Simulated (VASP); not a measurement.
# Zn3S2O (P3m1) in VASP: single point with PBE

Aim: the single point of Zn3S2O with PBE.

All numbers are computed with VASP 6.6.1; they aren't measurements. Logs are shortened: lines on timing, memory, paths and dates and some standing lists are left out, and cuts for length are marked.

## (1) The cell of the first run

It takes space group P3m1 (No. 156, trigonal). Conventional cell: a = 3.671 Å, b = 3.671 Å, c = 8.959 Å, α = 90.00°, β = 90.00°, γ = 120.00°. Within 2.9 Å of Zn (site symmetry 3m) lie 3 O at 2.18 Å and 1 S at 2.33 Å. Within 2.6 Å of Zn (site symmetry 3m) lie 1 O at 1.98 Å and 3 S at 2.30 Å. Within 3.0 Å of Zn (site symmetry 3m) lie 4 S at 2.30 to 2.33 Å. S (site symmetry 3m) has 4 Zn at 2.30 to 2.33 Å within 3.0 Å. Within 3.0 Å of S (site symmetry 3m) lie 4 Zn at 2.30 to 2.33 Å. O (site symmetry 3m) has 4 Zn at 1.98 to 2.18 Å within 2.6 Å.

## (2) Single point, PBE

Input file INCAR:

```
PREC     = Accurate       # precision mode
ENCUT    = 600            # plane-wave cutoff, eV
EDIFF    = 1E-6           # SCF threshold, eV
ISMEAR   = 0              # smearing method
SIGMA    = 0.01           # smearing width, eV
LREAL    = F              # projectors in reciprocal space
LASPH    = T              # aspherical terms in the spheres
NELM     = 120            # most SCF steps
ALGO     = Normal         # electronic algorithm
ISIF     = 2              # what is computed and relaxed
LWAVE    = F              # write WAVECAR
LCHARG   = T              # write CHGCAR
GGA      = PE             # functional
LELF     = T              # ELF
LVHAR    = T            
NBANDS   = 36             # bands
GGA_COMPAT= F
```

Input file KPOINTS:

```
Automatic mesh
0
Gamma
  12 12 4
```

Input file POSCAR:

```
Zn3S2O
1.0
    3.6707421053      0.0000000000      0.0000000000
   -1.8353710527      3.1789559140      0.0000000000
    0.0000000000      0.0000000000      8.9589793779
Zn S O
3 2 1
Direct
    0.0000000000      0.0000000000      0.0258847295
    0.6666666667      0.3333333333      0.3046949367
    0.3333333333      0.6666666667      0.6654380123
    0.3333333333      0.6666666667      0.4052454870
    0.0000000000      0.0000000000      0.7653195373
    0.6666666667      0.3333333333      0.0834172975
```

Potentials or basis: VASP PAW PBE potentials, release 64 (Zn, S, O).

On the command line:

```
> cat potpaw_PBE.64/Zn/POTCAR potpaw_PBE.64/S/POTCAR potpaw_PBE.64/O/POTCAR > POTCAR
> mpirun -np 1 vasp_std > vasp.out
```

OUTCAR:

```text
PREC = Accurate
   ENCUT = 600
   EDIFF = 1E-6
   ISMEAR = 0
   LREAL = F
   LASPH = T
   NELM = 120
   ISIF = 2
   GGA = PE

 ion  position               nearest neighbor table
   1  0.000  0.000  0.026-   6 2.18   6 2.18   6 2.18   5 2.33
   2  0.667  0.333  0.305-   6 1.98   4 2.30   4 2.30   4 2.30
   3  0.333  0.667  0.665-   5 2.30   5 2.30   5 2.30   4 2.33
   4  0.333  0.667  0.405-   2 2.30   2 2.30   2 2.30   3 2.33
   5  0.000  0.000  0.765-   3 2.30   3 2.30   3 2.30   1 2.33
   6  0.667  0.333  0.083-   2 1.98   1 2.18   1 2.18   1 2.18

  LATTYP: Found a hexagonal cell.
 ALAT       =     3.6707421053
 C/A-ratio  =     2.4406452758

  Lattice vectors:

 A1 = (   3.6707421053,   0.0000000000,   0.0000000000)
 A2 = (  -1.8353710527,   3.1789559140,   0.0000000000)
 A3 = (   0.0000000000,   0.0000000000,   8.9589793779)

Analysis of symmetry for initial positions (statically):
=====================================================================
 Subroutine PRICEL returns:
 Original cell was already a primitive cell.

 Routine SETGRP: Setting up the symmetry group for a
 hexagonal supercell.

 Subroutine GETGRP returns: Found  6 space group operations
 (whereof  6 operations were pure point group operations)
 out of a pool of 24 trial point group operations.

The static configuration has the point symmetry C_3v.

Analysis of symmetry for dynamics (positions and initial velocities):
=====================================================================
 Subroutine PRICEL returns:
 Original cell was already a primitive cell.

 Routine SETGRP: Setting up the symmetry group for a
 hexagonal supercell.

 Subroutine GETGRP returns: Found  6 space group operations
 (whereof  6 operations were pure point group operations)
 out of a pool of 24 trial point group operations.

The dynamic configuration has the point symmetry C_3v.

 Subroutine INISYM returns: Found  6 space group operations
 (whereof  6 operations are pure point group operations),
 and found     1 'primitive' translations

----------------------------------------------------------------------------------------

                                     Primitive cell

  volume of cell :     104.5435

  direct lattice vectors                    reciprocal lattice vectors
     3.670742105  0.000000000  0.000000000     0.272424477  0.157284345  0.000000000
    -1.835371053  3.178955914  0.000000000     0.000000000  0.314568691  0.000000000
     0.000000000  0.000000000  8.958979378     0.000000000  0.000000000  0.111619857

  length of vectors
     3.670742105  3.670742105  8.958979378     0.314568691  0.314568691  0.111619857

  position of ions in fractional coordinates (direct lattice)
     0.000000000  0.000000000  0.025884729
     0.666666667  0.333333333  0.304694937
     0.333333333  0.666666667  0.665438012
     0.333333333  0.666666667  0.405245487
     0.000000000  0.000000000  0.765319537
     0.666666667  0.333333333  0.083417297

  ion indices of the primitive-cell ions
   primitive index   ion index
                 1           1
                 2           2
                 3           3
                 4           4
                 5           5
                 6           6

----------------------------------------------------------------------------------------

 KPOINTS: Automatic mesh

Automatic generation of k-mesh.
 Grid dimensions read from file:
 generate k-points for:   12   12    4

 Generating k-lattice:

  Cartesian coordinates                     Fractional coordinates (reciprocal lattice)
     0.022702040  0.013107029  0.000000000     0.083333333  0.000000000  0.000000000
     0.000000000  0.026214058  0.000000000     0.000000000  0.083333333  0.000000000
     0.000000000  0.000000000  0.027904964     0.000000000  0.000000000  0.250000000

  Length of vectors
     0.026214058  0.026214058  0.027904964

  Shift w.r.t. Gamma in fractional coordinates (k-lattice)
     0.000000000  0.000000000  0.000000000

 Subroutine IBZKPT returns following result:
 ===========================================

 Found     69 irreducible k-points:

 Following reciprocal coordinates:
            Coordinates               Weight
  0.000000  0.000000  0.000000      1.000000
  0.083333 -0.000000  0.000000      6.000000
  0.166667  0.000000  0.000000      6.000000
  0.250000 -0.000000  0.000000      6.000000
  0.333333  0.000000  0.000000      6.000000
  0.416667  0.000000  0.000000      6.000000
[... 16 lines left out ...]
  0.166667  0.000000  0.250000      6.000000
  0.000000  0.166667  0.250000      6.000000
 [... further k-points ...]
   k-points           NKPTS =     69   k-points in BZ     NKDIM =     69   number of bands    NBANDS=     36
   number of dos      NEDOS =    301   number of ions     NIONS =      6
   total plane-waves  NPLWV =  64800
   dimension x,y,z NGX =    30 NGY =   30 NGZ =   72
   dimension x,y,z NGXF=    60 NGYF=   60 NGZF=  144
   ions per type =               3   2   1
   NGX,Y,Z   is equivalent  to a cutoff of  13.59, 13.59, 13.36 a.u.
   NGXF,Y,Z  is equivalent  to a cutoff of  27.17, 27.17, 26.72 a.u.
 SYSTEM =  unknown system
   PREC   = accura    normal or accurate (medium, high low for compatibility)
   ISTART =      0    job   : 0-new  1-cont  2-samecut
   ICHARG =      2    charge: 1-file 2-atom 10-const
   ISPIN  =      1    spin polarized calculation?
   LNONCOLLINEAR =      F non collinear calculations
   LSORBIT =      F    spin-orbit coupling
   LASPH  =      T    aspherical Exc in radial PAW
   ENCUT  =  600.0 eV  44.10 Ry    6.64 a.u.   7.33  7.33 17.89*2*pi/ulx,y,z
   NELM   =    120;   NELMIN=  2; NELMDL= -5     # of ELM steps
   EDIFF  = 0.1E-05   stopping-criterion for ELM
   LREAL  =      F    real-space projection
   EDIFFG = 0.1E-04   stopping-criterion for IOM
   NSW    =      0    number of steps for IOM
   IBRION =     -1    ionic relax: 0-MD 1-quasi-New 2-CG
   NFREE  =      0    steps in history (QN), initial steepest desc. (CG)
   ISIF   =      2    stress and relaxation
   ISYM   =      2    0-nonsym 1-usesym 2-fastsym
   POTIM  = 0.5000    time-step for ionic-motion
   TEBEG  =    0.0;   TEEND  =   0.0 temperature during run
   PSTRESS=    0.0 pullay stress
   NELECT =      54.0000    total number of electrons
   NUPDOWN=      -1.0000    fix difference up-down
   EMIN   =  10.00;   EMAX   =-10.00  energy-range for DOS
   EFERMI =   0.00;   METHOD = LEGACY
   ISMEAR =     0;   SIGMA  =   0.01  broadening in eV -4-tet -1-fermi 0-gaus
   EFERMI_NEDOS =   21; number of points for ismear=-14 and -15
   IALGO  =     38    algorithm
   IMIX   =      4    mixing-type and parameters
     AMIX     =   0.40;   BMIX     =  1.00
     AMIX_MAG =   1.60;   BMIX_MAG =  1.00
  volume/ion in A,a.u.               =      17.42       117.58
  Fermi-wavevector in a.u.,A,eV,Ry     =   1.313531  2.482214 23.475011  1.725365
  Thomas-Fermi vector in A             =   2.443848
   LORBIT       =      0    0 simple, 1 ext, 2 COOP (PROOUT), +10 PAW based schemes
   GGA     = PE    functional components
   LHFCALC =     F    Hartree Fock is set to
   AEXX    =    0.0000 exact exchange contribution
   IVDW    =     0    specifies the selected vdW correction
   LEPSILON=     F    determine dielectric tensor
   LRPA    =     F    only Hartree local field effects (RPA)
 non-spin polarized calculation
 Gauss-broadening in eV      SIGMA  =   0.01
  energy-cutoff  :      600.00
  volume of cell :      104.54
 maximum number of plane-waves:      3521
 NGX is ok and might be reduce to    30

 number of electron      53.9999994 magnetization

 Free energy of the ion-electron system (eV)
  ---------------------------------------------------
  ext. energy  EPLUGINS =         0.00000000
  ---------------------------------------------------
  free energy    TOTEN  =       -21.96807512 eV

  energy without entropy =      -21.96807512  energy(sigma->0) =      -21.96807512

 E-fermi :   2.1330     XC(G=0):  -9.8661

 val. band max:        2.0546569603   @ k =   0.0000   0.0000   0.0000
 cond. band min:       2.4585636380   @ k =   0.0000   0.0000   0.0000
 fundamental gap:      0.4039066777
 Fermi energy:         2.1329710930

 k-point     1 :       0.0000    0.0000    0.0000
  band No.  band energies     occupation
      1     -15.4104      2.00000
      2     -11.2132      2.00000
      3     -10.7930      2.00000
      4      -4.4825      2.00000
      5      -4.4425      2.00000
      6      -4.4425      2.00000
[... 28 lines left out ...]
     35       9.5192      0.00000
     36       9.5192      0.00000

 k-point     2 :       0.0833   -0.0000    0.0000
  band No.  band energies     occupation
      1     -15.3970      2.00000
      2     -11.1635      2.00000
      3     -10.7511      2.00000
      4      -4.4735      2.00000
      5      -4.4427      2.00000
      6      -4.4312      2.00000
[... 28 lines left out ...]
     35       9.3767      0.00000
     36       9.7454      0.00000

 k-point     3 :       0.1667    0.0000    0.0000
  band No.  band energies     occupation
      1     -15.3600      2.00000
      2     -11.0220      2.00000
      3     -10.6340      2.00000
      4      -4.4726      2.00000
      5      -4.4167      2.00000
      6      -4.4011      2.00000
[... 28 lines left out ...]
     35       9.5437      0.00000
     36      10.0320      0.00000
[... 742 lines left out ...]
 k-point    23 :       0.1667    0.0000    0.2500
  band No.  band energies     occupation
      1     -15.3599      2.00000
      2     -11.0294      2.00000
      3     -10.6263      2.00000
      4      -4.5048      2.00000
      5      -4.4365      2.00000
      6      -4.4009      2.00000
[... 28 lines left out ...]
     35       9.7321      0.00000
     36      10.3201      0.00000

 k-point    24 :       0.0000    0.1667    0.2500
  band No.  band energies     occupation
      1     -15.3599      2.00000
      2     -11.0302      2.00000
      3     -10.6253      2.00000
      4      -4.5005      2.00000
      5      -4.4343      2.00000
      6      -4.3947      2.00000
[... 28 lines left out ...]
     35       9.6562      0.00000
     36      10.3207      0.00000

 [... further k-points ...]

------------------------ aborting loop because EDIFF is reached ----------------------------------------

  FORCE on cell =-STRESS in cart. coord.  units (eV):
  Direction    XX          YY          ZZ          XY          YZ          ZX
  --------------------------------------------------------------------------------------
  -------------------------------------------------------------------------------------
  Total        0.0828460      0.0828460      0.2103606     -0.0000000      0.0000000      0.0000000
  in kB        1.2696534      1.2696534      3.2238748     -0.0000000      0.0000000      0.0000000
  external PRESSURE =       1.9210606 kB  Pullay stress =       0.0000000 kB

 VOLUME and BASIS-vectors are now :
 -----------------------------------------------------------------------------
  energy-cutoff  :      600.00
  volume of cell :      104.54
      direct lattice vectors                 reciprocal lattice vectors
     3.670742105  0.000000000  0.000000000     0.272424477  0.157284345  0.000000000
    -1.835371053  3.178955914  0.000000000     0.000000000  0.314568691  0.000000000
     0.000000000  0.000000000  8.958979378     0.000000000  0.000000000  0.111619857

 POSITION                                       TOTAL-FORCE (eV/Angst)
 -----------------------------------------------------------------------------------
      0.00000      0.00000      0.23190        -0.000000     -0.000000     -0.008526
      1.83537      1.05965      2.72976         0.000000     -0.000000      0.049932
     -0.00000      2.11930      5.96165        -0.000000      0.000000      0.003104
     -0.00000      2.11930      3.63059         0.000000     -0.000000      0.002238
      0.00000      0.00000      6.85648         0.000000     -0.000000     -0.000358
      1.83537      1.05965      0.74733        -0.000000      0.000000     -0.046390
 -----------------------------------------------------------------------------------
    total drift:                               -0.000000     -0.000000      0.001500

  FREE ENERGIE OF THE ION-ELECTRON SYSTEM (eV)
  ---------------------------------------------------
  free  energy   TOTEN  =       -21.9680751242 eV

  energy  without entropy=      -21.9680751242  energy(sigma->0) =      -21.96807512
```

Wall time 7.6 min (1 thread of Oxide Virtual Turin-like, shared host); peak memory 0.38 GiB.

What came out:

| Property | Result |
| --- | --- |
| Free energy | -21.9681 eV |
| Pressure | 0.2 GPa |
| Largest force | 0.050 eV/Å |
| Band gap on the k mesh | 0.40 eV |

Forces on the atoms (eV/Å):
```
Zn   0.000  0.000 -0.009
Zn   0.000  0.000  0.050
Zn   0.000  0.000  0.003
S    0.000  0.000  0.002
S    0.000  0.000  0.000
O    0.000  0.000 -0.046
```

Caveat: semilocal functionals underestimate gaps, and a narrow one can read as zero.
